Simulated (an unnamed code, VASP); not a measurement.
## Hg2S: VASP beside the unnamed code

```xyz
3
Lattice="4.1483 0.0000 0.0000 -2.0741 3.5925 0.0000 0.0000 0.0000 4.4790" Properties=species:S:1:pos:R:3 pbc="T T T"
Hg    0.0000    2.3950    2.2395
Hg    2.0741    1.1975    2.2395
S     0.0000    0.0000    0.0000
```

Alike in both runs: task relaxation of cell and atoms; functional r2SCAN; k mesh 6 × 6 × 4; occupations gaussian, width 0.1 eV; no spin polarisation.

```csv
,VASP,unnamed code
version,VASP 6.6.1,unnamed code
potentials or method,"VASP PAW PBE potentials, release 64 (Hg, S)","scalar-relativistic, plane waves, PAW"
plane-wave cutoff (eV),600,500
valence electrons in the cell,30,46
```

|  | VASP | unnamed code | unnamed code less VASP |
| --- | --- | --- | --- |
| gap on the k mesh at the Fermi level, each at its own relaxed structure (eV) | none | none | - |
| relaxed volume (Å³/atom) | 24.10 | 23.88 | -0.223 |
| relaxed length of the cell vector where the two differ most in proportion (Å) | 4.735 | 4.699 | -0.0363 |

VASP's potentials were made for PBE, not for r2SCAN. A gap of «none» marks a metal or a gap that the smearing closes. VASP's potentials hold 30 valence electrons a cell and the unnamed code's 46, so a difference there can come from the potentials and not from the codes.

Neither program's run includes spin-orbit coupling.

Cost of the runs:

|  | VASP | unnamed code |
| --- | --- | --- |
| wall time | not given | 58 s |
| run on | 1 core | 1 thread |
| processor | Intel Xeon 6975P-C (Granite Rapids) | Arm Neoverse V1 |
| launch command | `mpirun -np 1 vasp_std > vasp.out` | `dft run input.yaml --threads 1 --pin off --max-ram 2560MiB --backend cpu --events-out ev --progress --plain --runs-dir out` |

Each run was timed once on a shared host, so it is rough. The unnamed code's time covers its whole relaxation, of 7 steps. The unnamed code was a development build. These times show the scale of the cost.
